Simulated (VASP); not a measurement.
# BaF2 (Fm-3m) in VASP: further runs, part 2 of 2

VASP 6.6.1. Earlier steps stand in the parts before.

### 3 Single point, PBE

This run uses another cell than the first one, of 19.86 Å³/atom, 1.101 times its volume.

The input, INCAR:

```
PREC     = Accurate       # precision mode
ENCUT    = 600            # plane-wave cutoff, eV
EDIFF    = 1E-6           # SCF threshold, eV
ISMEAR   = 0              # smearing method
SIGMA    = 0.1            # smearing width, eV
LREAL    = F              # projectors in reciprocal space
LASPH    = T              # aspherical terms in the spheres
NELM     = 120            # most SCF steps
ALGO     = Normal         # electronic algorithm
ISIF     = 2              # what is computed and relaxed
LWAVE    = F              # write WAVECAR
LCHARG   = F              # write CHGCAR
GGA      = PE             # functional
NBANDS   = 19             # bands
GGA_COMPAT= F
```

The input, KPOINTS:

```
regular mesh
0
Gamma
  6 6 6
```

The input, POSCAR:

```
BaF2
1.0
    0.0000000000      3.1000500000      3.1000500000
    3.1000500000      0.0000000000      3.1000500000
    3.1000500000      3.1000500000      0.0000000000
Ba F
1 2
Direct
    0.0000000000      0.0000000000      0.0000000000
    0.2500000000      0.2500000000      0.2500000000
    0.7500000000      0.7500000000      0.7500000000
```

Potentials or basis: VASP PAW PBE potentials, release 64 (Ba_sv, F).

Started as:

```
cat potpaw_PBE.64/Ba_sv/POTCAR potpaw_PBE.64/F/POTCAR > POTCAR
mpirun -np 1 vasp_std > vasp.out
```

OUTCAR:

```text
PREC = Accurate
   ENCUT = 600
   EDIFF = 1E-6
   ISMEAR = 0
   LREAL = F
   LASPH = T
   NELM = 120
   ISIF = 2
   GGA = PE

 ion  position               nearest neighbor table
   1  0.000  0.000  0.000-   3 2.68   3 2.68   2 2.68   3 2.68   2 2.68   2 2.68   3 2.68   2 2.68

   2  0.250  0.250  0.250-   1 2.68   1 2.68   1 2.68   1 2.68
   3  0.750  0.750  0.750-   1 2.68   1 2.68   1 2.68   1 2.68

  LATTYP: Found a face centered cubic cell.
 ALAT       =     6.2001000000

  Lattice vectors:

 A1 = (   0.0000000000,   3.1000500000,   3.1000500000)
 A2 = (   3.1000500000,   0.0000000000,   3.1000500000)
 A3 = (   3.1000500000,   3.1000500000,   0.0000000000)

Analysis of symmetry for initial positions (statically):
=====================================================================
 Subroutine PRICEL returns:
 Original cell was already a primitive cell.

 Routine SETGRP: Setting up the symmetry group for a
 face centered cubic supercell.

 Subroutine GETGRP returns: Found 48 space group operations
 (whereof 48 operations were pure point group operations)
 out of a pool of 48 trial point group operations.

The static configuration has the point symmetry O_h .

Analysis of symmetry for dynamics (positions and initial velocities):
=====================================================================
 Subroutine PRICEL returns:
 Original cell was already a primitive cell.

 Routine SETGRP: Setting up the symmetry group for a
 face centered cubic supercell.

 Subroutine GETGRP returns: Found 48 space group operations
 (whereof 48 operations were pure point group operations)
 out of a pool of 48 trial point group operations.

The dynamic configuration has the point symmetry O_h .

 Subroutine INISYM returns: Found 48 space group operations
 (whereof 48 operations are pure point group operations),
 and found     1 'primitive' translations

----------------------------------------------------------------------------------------

                                     Primitive cell

  volume of cell :      59.5849

  direct lattice vectors                    reciprocal lattice vectors
     0.000000000  3.100050000  3.100050000    -0.161287721  0.161287721  0.161287721
     3.100050000  0.000000000  3.100050000     0.161287721 -0.161287721  0.161287721
     3.100050000  3.100050000  0.000000000     0.161287721  0.161287721 -0.161287721

  length of vectors
     4.384132754  4.384132754  4.384132754     0.279358528  0.279358528  0.279358528

  position of ions in fractional coordinates (direct lattice)
     0.000000000  0.000000000  0.000000000
     0.250000000  0.250000000  0.250000000
     0.750000000  0.750000000  0.750000000

  ion indices of the primitive-cell ions
   primitive index   ion index
                 1           1
                 2           2
                 3           3

----------------------------------------------------------------------------------------

 KPOINTS: regular mesh

Automatic generation of k-mesh.
 Grid dimensions read from file:
 generate k-points for:    6    6    6

 Generating k-lattice:

  Cartesian coordinates                     Fractional coordinates (reciprocal lattice)
    -0.026881287  0.026881287  0.026881287     0.166666667  0.000000000  0.000000000
     0.026881287 -0.026881287  0.026881287     0.000000000  0.166666667  0.000000000
     0.026881287  0.026881287 -0.026881287     0.000000000  0.000000000  0.166666667

  Length of vectors
     0.046559755  0.046559755  0.046559755

  Shift w.r.t. Gamma in fractional coordinates (k-lattice)
     0.000000000  0.000000000  0.000000000

 Subroutine IBZKPT returns following result:
 ===========================================

 Found     16 irreducible k-points:

 Following reciprocal coordinates:
            Coordinates               Weight
  0.000000  0.000000  0.000000      1.000000
  0.166667  0.000000  0.000000      8.000000
  0.333333  0.000000  0.000000      8.000000
  0.500000  0.000000  0.000000      4.000000
  0.166667  0.166667  0.000000      6.000000
  0.333333  0.166667  0.000000     24.000000
[... 8 lines left out ...]
 -0.333333  0.333333  0.166667     24.000000
 -0.333333  0.500000  0.166667     12.000000
   k-points           NKPTS =     16   k-points in BZ     NKDIM =     16   number of bands    NBANDS=     19
   number of dos      NEDOS =    301   number of ions     NIONS =      3
   total plane-waves  NPLWV =  46656
   dimension x,y,z NGX =    36 NGY =   36 NGZ =   36
   dimension x,y,z NGXF=    72 NGYF=   72 NGZF=   72
   ions per type =               1   2
   NGX,Y,Z   is equivalent  to a cutoff of  13.65, 13.65, 13.65 a.u.
   NGXF,Y,Z  is equivalent  to a cutoff of  27.30, 27.30, 27.30 a.u.
 SYSTEM =  unknown system
   PREC   = accura    normal or accurate (medium, high low for compatibility)
   ISTART =      0    job   : 0-new  1-cont  2-samecut
   ICHARG =      2    charge: 1-file 2-atom 10-const
   ISPIN  =      1    spin polarized calculation?
   LNONCOLLINEAR =      F non collinear calculations
   LSORBIT =      F    spin-orbit coupling
   LASPH  =      T    aspherical Exc in radial PAW
   ENCUT  =  600.0 eV  44.10 Ry    6.64 a.u.   8.76  8.76  8.76*2*pi/ulx,y,z
   NELM   =    120;   NELMIN=  2; NELMDL= -5     # of ELM steps
   EDIFF  = 0.1E-05   stopping-criterion for ELM
   LREAL  =      F    real-space projection
   EDIFFG = 0.1E-04   stopping-criterion for IOM
   NSW    =      0    number of steps for IOM
   IBRION =     -1    ionic relax: 0-MD 1-quasi-New 2-CG
   NFREE  =      0    steps in history (QN), initial steepest desc. (CG)
   ISIF   =      2    stress and relaxation
   ISYM   =      2    0-nonsym 1-usesym 2-fastsym
   POTIM  = 0.5000    time-step for ionic-motion
   TEBEG  =    0.0;   TEEND  =   0.0 temperature during run
   PSTRESS=    0.0 pullay stress
   NELECT =      24.0000    total number of electrons
   NUPDOWN=      -1.0000    fix difference up-down
   EMIN   =  10.00;   EMAX   =-10.00  energy-range for DOS
   EFERMI =   0.00;   METHOD = LEGACY
   ISMEAR =     0;   SIGMA  =   0.10  broadening in eV -4-tet -1-fermi 0-gaus
   EFERMI_NEDOS =   21; number of points for ismear=-14 and -15
   IALGO  =     38    algorithm
   IMIX   =      4    mixing-type and parameters
     AMIX     =   0.40;   BMIX     =  1.00
     AMIX_MAG =   1.60;   BMIX_MAG =  1.00
  volume/ion in A,a.u.               =      19.86       134.03
  Fermi-wavevector in a.u.,A,eV,Ry     =   1.209019  2.284715 19.888011  1.461728
  Thomas-Fermi vector in A             =   2.344609
   LORBIT       =      0    0 simple, 1 ext, 2 COOP (PROOUT), +10 PAW based schemes
   GGA     = PE    functional components
   LHFCALC =     F    Hartree Fock is set to
   AEXX    =    0.0000 exact exchange contribution
   IVDW    =     0    specifies the selected vdW correction
   LEPSILON=     F    determine dielectric tensor
   LRPA    =     F    only Hartree local field effects (RPA)
 non-spin polarized calculation
 Gauss-broadening in eV      SIGMA  =   0.10
  energy-cutoff  :      600.00
  volume of cell :       59.58
 maximum number of plane-waves:      2012
   NGX = 17   NGY = 17   NGZ = 17

 number of electron      24.0000002 magnetization

 Free energy of the ion-electron system (eV)
  ---------------------------------------------------
  ext. energy  EPLUGINS =         0.00000000
  ---------------------------------------------------
  free energy    TOTEN  =       -17.11274444 eV

  energy without entropy =      -17.11274444  energy(sigma->0) =      -17.11274444

 E-fermi :  -1.6134     XC(G=0):  -8.7007

 val. band max:       -2.0850998305   @ k =  -0.1667   0.1667   0.0000
 cond. band min:       4.6915736045   @ k =   0.0000   0.0000   0.0000
 fundamental gap:      6.7766734350
 Fermi energy:        -1.6134327564

 k-point     1 :       0.0000    0.0000    0.0000
  band No.  band energies     occupation
      1     -25.1716      2.00000
      2     -21.0054      2.00000
      3     -20.9569      2.00000
      4     -10.0091      2.00000
      5     -10.0091      2.00000
      6     -10.0091      2.00000
[... 11 lines left out ...]
     18       9.3134      0.00000
     19      13.3726      0.00000
[... 309 lines left out ...]
 k-point    16 :      -0.3333    0.5000    0.1667
  band No.  band energies     occupation
      1     -24.8835      2.00000
      2     -21.2757      2.00000
      3     -21.1790      2.00000
      4     -10.4118      2.00000
      5     -10.2610      2.00000
      6      -9.9856      2.00000
[... 11 lines left out ...]
     18      12.3706      0.00000
     19      12.6305      0.00000

------------------------ aborting loop because EDIFF is reached ----------------------------------------

  FORCE on cell =-STRESS in cart. coord.  units (eV):
  Direction    XX          YY          ZZ          XY          YZ          ZX
  --------------------------------------------------------------------------------------
  -------------------------------------------------------------------------------------
  Total        0.8465389      0.8465389      0.8465389      0.0000000     -0.0000000      0.0000000
  in kB       22.7625762     22.7625762     22.7625762      0.0000000     -0.0000000      0.0000000
  external PRESSURE =      22.7625762 kB  Pullay stress =       0.0000000 kB

 VOLUME and BASIS-vectors are now :
 -----------------------------------------------------------------------------
  energy-cutoff  :      600.00
  volume of cell :       59.58
      direct lattice vectors                 reciprocal lattice vectors
     0.000000000  3.100050000  3.100050000    -0.161287721  0.161287721  0.161287721
     3.100050000  0.000000000  3.100050000     0.161287721 -0.161287721  0.161287721
     3.100050000  3.100050000  0.000000000     0.161287721  0.161287721 -0.161287721

 POSITION                                       TOTAL-FORCE (eV/Angst)
 -----------------------------------------------------------------------------------
      0.00000      0.00000      0.00000        -0.000000     -0.000000     -0.000000
      1.55002      1.55002      1.55002         0.000000      0.000000      0.000000
      4.65008      4.65008      4.65008        -0.000000     -0.000000     -0.000000
 -----------------------------------------------------------------------------------
    total drift:                                0.000000      0.000000      0.000000

  FREE ENERGIE OF THE ION-ELECTRON SYSTEM (eV)
  ---------------------------------------------------
  free  energy   TOTEN  =       -17.1127444358 eV

  energy  without entropy=      -17.1127444358  energy(sigma->0) =      -17.11274444
```

Run time: 21 s. Hardware: 1 thread of Intel Xeon Platinum 8488C (Sapphire Rapids), shared host; peak memory 0.2 GiB.

Results:

| Property | Result |
| --- | --- |
| Free energy | -17.1127 eV |
| Pressure | 2.3 GPa |
| Band gap on the k mesh | 6.78 eV, indirect (least direct gap 6.84 eV) |

Caveat: spin-orbit coupling is left out, which moves the levels of the heavy elements. A k mesh can miss the band edges.

### 4 Single point, PBE (volume scaled by 0.91)

The input, INCAR:

```
SYSTEM = BaF2
ALGO = Normal ; EDIFF = 1E-6
ENCUT = 600 ; GGA = PE
GGA_COMPAT = .False. ; ISIF = 2
ISMEAR = 0 ; LASPH = .True.
LCHARG = .False. ; LREAL = .False.
LWAVE = .False. ; NBANDS = 19
NELM = 120 ; PREC = Accurate
SIGMA = 0.02
```

The input, KPOINTS:

```
k-points
0
Gamma
  6 6 6
  0 0 0
```

The input, POSCAR:

```
BaF2
1.0
    0.0000000000      3.0263506597      3.0263506597
    3.0263506597      0.0000000000      3.0263506597
    3.0263506597      3.0263506597      0.0000000000
Ba F
1 2
Direct
    0.0000000000      0.0000000000      0.0000000000
    0.2500000000      0.2500000000      0.2500000000
    0.7500000000      0.7500000000      0.7500000000
```

Started as:

```
cat potpaw_PBE.64/Ba_sv/POTCAR potpaw_PBE.64/F/POTCAR > POTCAR
mpirun -np 1 vasp_std > vasp.out
```

Run time: 12 s. Hardware: 1 thread of Intel Xeon 6975P-C (Granite Rapids), shared host; peak memory 0.2 GiB.

Results (log left out):

```
Free energy            : -16.9791 eV
Pressure               : 7.8 GPa
Band gap on the k mesh : 7.10 eV, indirect (least direct gap 7.20 eV)
```

Levels at points of the mesh, in eV from the valence-band top:
| k point | band 9 | band 10 | band 11 | band 12 | band 13 | band 14 | band 15 | band 16 |
| --- | --- | --- | --- | --- | --- | --- | --- | --- |
| (0.00, 0.00, 0.00) | -1.71 | -0.10 | -0.10 | -0.10 | 7.10 | 9.46 | 9.46 | 11.99 |
| (0.50, 0.00, 0.00) | -0.74 | -0.34 | -0.14 | -0.14 | 9.48 | 9.48 | 9.56 | 10.09 |
| (0.50, 0.50, 0.00) | -0.44 | -0.26 | -0.26 | -0.18 | 7.39 | 9.39 | 11.12 | 12.55 |

Caveat: the cell differs from its parent crystal (volume scaled by 0.91); spin-orbit coupling is left out, which moves the levels of the heavy elements.

### 5 Summary

```csv
level,potentials or basis,cell,smearing,gap on the mesh (eV),pressure (GPa)
LDA,"VASP PAW LDA potentials, release 64 (Ba_sv, F)","a = 4.246 Å, angles 60.0°, 3 atoms",gaussian 0.02 eV,6.81,3.2
PBE,"VASP PAW PBE potentials, release 64 (Ba_sv, F)","a = 4.384 Å, angles 60.0°, 3 atoms",gaussian 0.1 eV,6.78,2.3
PBE,"VASP PAW PBE potentials, release 64 (Ba_sv, F)","a = 4.280 Å, angles 60.0°, 3 atoms",gaussian 0.02 eV,7.10,7.8
```

Alike in all rows: task single point; no spin polarisation; k mesh 6 × 6 × 6; cutoff (eV) 600.

Caveats: spin-orbit coupling is left out, which moves the levels of the heavy elements.

Absolute energies hang on the potentials; compare differences alone.
